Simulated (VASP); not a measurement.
# TaGePd (P1) in VASP: a series of runs, part 2 of 2

VASP 6.6.1.

## Step 4: Single point, PBE

The input, INCAR:

```
PREC = Accurate ; ENCUT = 520
EDIFF = 1E-6 ; ISMEAR = -1
SIGMA = 0.1 ; LREAL = False
LASPH = True ; NELM = 60
ALGO = Normal ; ISIF = 2
LWAVE = False ; LCHARG = False
GGA = PE ; NBANDS = 62
```

The input, KPOINTS:

```
Automatic mesh
0
Gamma
  3 3 4
```

The input, POSCAR:

```
TaGePd
1.0
    3.3692033500      5.8356313800      0.0000000000
   -3.3692040000      5.8356317500      0.0000000000
    0.0000000000      0.0000000000      3.6305600000
Ge Pd Ta
3 3 3
Direct
    0.3426521695      0.3306926019      0.0058933057
    0.6641871942      0.6680194252     -0.0078018267
   -0.0061001837      0.0086522635      0.4901866379
    0.2607794991      0.7365461284      0.0049557093
    0.7415532577     -0.0020881134     -0.0078646269
    0.0003860543      0.2592893442     -0.0125834582
    0.5936770413      0.4072046918      0.5049413865
    0.4050171579      0.0078027823      0.5040057181
   -0.0005898148      0.5857139532      0.5048692213
```

Potentials or basis: VASP PAW PBE potentials, release 64 (Ge_d, Pd, Ta_pv).

Run with:

```sh
> cat potpaw_PBE.64/Ge_d/POTCAR potpaw_PBE.64/Pd/POTCAR potpaw_PBE.64/Ta_pv/POTCAR > POTCAR
> mpirun -np 1 vasp_std > vasp.out
```

OUTCAR:

```text
PREC = Accurate
   ENCUT = 520
   EDIFF = 1E-6
   ISMEAR = -1
   LREAL = False
   LASPH = True
   NELM = 60
   ISIF = 2
   GGA = PE

 ion  position               nearest neighbor table
   1  0.343  0.331  0.006-   5 2.50   4 2.50   6 2.58   8 2.70   7 2.70   7 2.70   8 2.70   9 2.76
                             9 2.76
   2  0.664  0.668  0.992-   4 2.52   5 2.52   6 2.55   7 2.70   9 2.70   8 2.73   7 2.76   9 2.76
                             8 2.78
   3  0.994  0.009  0.490-   6 2.49   6 2.50   5 2.51   5 2.52   4 2.53   4 2.61   7 2.69   8 2.77
                             9 2.83
   4  0.261  0.737  0.005-   1 2.50   2 2.52   3 2.53   3 2.61   7 2.88   7 2.88   5 3.03   9 3.04
                             9 3.04   6 3.05   8 3.06   8 3.06
   5  0.742  0.998  0.992-   1 2.50   3 2.51   3 2.52   2 2.52   8 2.85   8 2.91   7 3.00   9 3.01
                             4 3.03   6 3.04   7 3.05   9 3.06
   6  0.000  0.259  0.987-   3 2.49   3 2.50   2 2.55   1 2.58   9 2.81   9 2.89   8 2.96   7 2.97
                             8 3.03   5 3.04   7 3.05   4 3.05
   7  0.594  0.407  0.505-   3 2.69   2 2.70   1 2.70   1 2.70   2 2.76   4 2.88   4 2.88   6 2.97
                             5 3.00   6 3.05   5 3.05   9 3.49   8 3.50   9 3.56   8 3.58
   8  0.405  0.008  0.504-   1 2.70   1 2.70   2 2.73   3 2.77   2 2.78   5 2.85   5 2.91   6 2.96
                             6 3.03   4 3.06   4 3.06   9 3.46   7 3.50   9 3.57   7 3.58
   9  0.999  0.586  0.505-   2 2.70   1 2.76   2 2.76   1 2.76   6 2.81   3 2.83   6 2.89   5 3.01
                             4 3.04   4 3.04   5 3.06   8 3.46   7 3.49   7 3.56   8 3.57

  LATTYP: Found a hexagonal cell.
 ALAT       =     6.7384073426
 C/A-ratio  =     0.5387860685

  Lattice vectors:

 A1 = (   3.3692040000,  -5.8356317500,   0.0000000000)
 A2 = (   3.3692033500,   5.8356313800,   0.0000000000)
 A3 = (   0.0000000000,   0.0000000000,   3.6305600000)

Analysis of symmetry for initial positions (statically):
=====================================================================
 Subroutine PRICEL returns:
 Original cell was already a primitive cell.

 Routine SETGRP: Setting up the symmetry group for a
 hexagonal supercell.

 Subroutine GETGRP returns: Found  1 space group operations
 (whereof  1 operations were pure point group operations)
 out of a pool of 24 trial point group operations.

The static configuration has the point symmetry C_1 .

Analysis of symmetry for dynamics (positions and initial velocities):
=====================================================================
 Subroutine PRICEL returns:
 Original cell was already a primitive cell.

 Routine SETGRP: Setting up the symmetry group for a
 hexagonal supercell.

 Subroutine GETGRP returns: Found  1 space group operations
 (whereof  1 operations were pure point group operations)
 out of a pool of 24 trial point group operations.

The dynamic configuration has the point symmetry C_1 .

 Subroutine INISYM returns: Found  1 space group operations
 (whereof  1 operations are pure point group operations),
 and found     1 'primitive' translations

----------------------------------------------------------------------------------------

                                     Primitive cell

  volume of cell :     142.7640

  direct lattice vectors                    reciprocal lattice vectors
[... 76 lines left out ...]
 -0.333333  0.333333  0.500000      2.000000
   k-points           NKPTS =     19   k-points in BZ     NKDIM =     19   number of bands    NBANDS=     62
   number of dos      NEDOS =    301   number of ions     NIONS =      9
   total plane-waves  NPLWV =  70000
   dimension x,y,z NGX =    50 NGY =   50 NGZ =   28
   dimension x,y,z NGXF=   100 NGYF=  100 NGZF=   56
   ions per type =               3   3   3
   NGX,Y,Z   is equivalent  to a cutoff of  12.34, 12.34, 12.82 a.u.
   NGXF,Y,Z  is equivalent  to a cutoff of  24.67, 24.67, 25.64 a.u.
 SYSTEM =  unknown system
   PREC   = accura    normal or accurate (medium, high low for compatibility)
   ISTART =      0    job   : 0-new  1-cont  2-samecut
   ICHARG =      2    charge: 1-file 2-atom 10-const
   ISPIN  =      1    spin polarized calculation?
   LNONCOLLINEAR =      F non collinear calculations
   LSORBIT =      F    spin-orbit coupling
   LASPH  =      T    aspherical Exc in radial PAW
   ENCUT  =  520.0 eV  38.22 Ry    6.18 a.u.  12.53 12.53  6.75*2*pi/ulx,y,z
   NELM   =     60;   NELMIN=  2; NELMDL= -5     # of ELM steps
   EDIFF  = 0.1E-05   stopping-criterion for ELM
   LREAL  =      F    real-space projection
   EDIFFG = 0.1E-04   stopping-criterion for IOM
   NSW    =      0    number of steps for IOM
   IBRION =     -1    ionic relax: 0-MD 1-quasi-New 2-CG
   NFREE  =      0    steps in history (QN), initial steepest desc. (CG)
   ISIF   =      2    stress and relaxation
   ISYM   =      2    0-nonsym 1-usesym 2-fastsym
   POTIM  = 0.5000    time-step for ionic-motion
   TEBEG  =    0.0;   TEEND  =   0.0 temperature during run
   PSTRESS=    0.0 pullay stress
   NELECT =     105.0000    total number of electrons
   NUPDOWN=      -1.0000    fix difference up-down
   EMIN   =  10.00;   EMAX   =-10.00  energy-range for DOS
   EFERMI =   0.00;   METHOD = LEGACY
   ISMEAR =    -1;   SIGMA  =   0.10  broadening in eV -4-tet -1-fermi 0-gaus
   EFERMI_NEDOS =   21; number of points for ismear=-14 and -15
   IALGO  =     38    algorithm
   IMIX   =      4    mixing-type and parameters
     AMIX     =   0.40;   BMIX     =  1.00
     AMIX_MAG =   1.60;   BMIX_MAG =  1.00
  volume/ion in A,a.u.               =      15.86       107.05
  Fermi-wavevector in a.u.,A,eV,Ry     =   1.477741  2.792526 29.711297  2.183719
  Thomas-Fermi vector in A             =   2.592108
   LORBIT       =      0    0 simple, 1 ext, 2 COOP (PROOUT), +10 PAW based schemes
   GGA     = PE    functional components
   LHFCALC =     F    Hartree Fock is set to
   AEXX    =    0.0000 exact exchange contribution
   IVDW    =     0    specifies the selected vdW correction
   LEPSILON=     F    determine dielectric tensor
   LRPA    =     F    only Hartree local field effects (RPA)
 non-spin polarized calculation
  energy-cutoff  :      520.00
  volume of cell :      142.76
 maximum number of plane-waves:      3890
 NGX is ok and might be reduce to    50
   NGX = 25   NGY = 25   NGZ = 13

 number of electron     104.9999987 magnetization

 Free energy of the ion-electron system (eV)
  ---------------------------------------------------
  ext. energy  EPLUGINS =         0.00000000
  ---------------------------------------------------
  free energy    TOTEN  =       -67.32861150 eV

  energy without entropy =      -67.07932260  energy(sigma->0) =      -67.20396705

 E-fermi :   8.8956     XC(G=0): -12.7639

 val. band max:        8.8953151024   @ k =   0.3333  -0.3333   0.2500
 cond. band min:       8.9149342599   @ k =  -0.0000   0.3333   0.5000
 fundamental gap:      0.0196191576
 Fermi energy:         8.8956377668

 k-point     1 :       0.0000    0.0000    0.0000
  band No.  band energies     occupation
      1     -26.4494      2.00000
      2     -26.3510      2.00000
      3     -26.3313      2.00000
      4     -26.2941      2.00000
      5     -26.2657      2.00000
      6     -26.2474      2.00000
[... 1224 lines left out ...]
     61      12.1696      0.00000
     62      12.2851      0.00000

------------------------ aborting loop because EDIFF is reached ----------------------------------------

  FORCE on cell =-STRESS in cart. coord.  units (eV):
  Direction    XX          YY          ZZ          XY          YZ          ZX
  --------------------------------------------------------------------------------------
  -------------------------------------------------------------------------------------
  Total        0.6022372      0.5743923      7.8795748     -0.1397903      0.0428173     -0.1459554
  in kB        6.7586414      6.4461508     88.4289810     -1.5688042      0.4805193     -1.6379933
  external PRESSURE =      33.8779244 kB  Pullay stress =       0.0000000 kB

 VOLUME and BASIS-vectors are now :
 -----------------------------------------------------------------------------
  energy-cutoff  :      520.00
  volume of cell :      142.76
      direct lattice vectors                 reciprocal lattice vectors
     3.369203350  5.835631380  0.000000000     0.148403025  0.085680537  0.000000000
    -3.369204000  5.835631750  0.000000000    -0.148403015  0.085680521  0.000000000
     0.000000000  0.000000000  3.630560000     0.000000000  0.000000000  0.275439602

 POSITION                                       TOTAL-FORCE (eV/Angst)
 -----------------------------------------------------------------------------------
      0.04029      3.92939      0.02140        -0.424153     -0.357983     -0.033284
     -0.01291      7.77427      3.60224         0.000736      0.079235      0.485686
      3.31950      5.85052      1.77965         0.646628     -0.205460      0.215072
     -1.60296      5.82003      0.01799        -0.228838      0.077533     -0.113414
     -0.86372     10.15088      3.60201         0.167727     -0.163462      0.094682
     -0.87230      1.51537      3.58487        -0.092484      0.364934      0.234050
      0.62826      5.84078      1.83322        -0.059758      0.125147     -0.275424
      1.33830      2.40907      1.82982         0.083071     -0.260031     -0.268077
      1.39383      9.25020      1.83296        -0.092929      0.340088     -0.339290
 -----------------------------------------------------------------------------------
    total drift:                               -0.000438     -0.000094     -0.000819

  FREE ENERGIE OF THE ION-ELECTRON SYSTEM (eV)
  ---------------------------------------------------
  free  energy   TOTEN  =       -67.3286115045 eV

  energy  without entropy=      -67.0793226005  energy(sigma->0) =      -67.20396705
```

It took 4.5 min on 1 thread of Intel Xeon 6975P-C, shared host; peak memory 0.34 GiB.

Results:

```yaml
Free_energy: -67.3286 eV
Pressure: 3.4 GPa
Largest_force: 0.712 eV/Å
```

Forces on the atoms (eV/Å):
```
Ge  -0.424 -0.358 -0.033
Ge   0.001  0.079  0.486
Ge   0.647 -0.205  0.215
Pd  -0.229  0.078 -0.113
Pd   0.168 -0.163  0.095
Pd  -0.092  0.365  0.234
Ta  -0.060  0.125 -0.275
Ta   0.083 -0.260 -0.268
Ta  -0.093  0.340 -0.339
```

Levels at points of the mesh, in eV from the Fermi level:
```
           k point  band 49  band 50  band 51  band 52  band 53  band 54  band 55  band 56
(0.00, 0.00, 0.00)    -1.11    -0.96    -0.42    -0.33    -0.29     0.03     0.12     0.92
(0.00, 0.00, 0.50)    -2.16    -1.91    -1.81     0.07     0.13     0.20     0.29     0.81
```

Caveat: the k points lie up to 0.43 Å⁻¹ apart; spin-orbit coupling is left out, which moves the levels of the heavy elements.
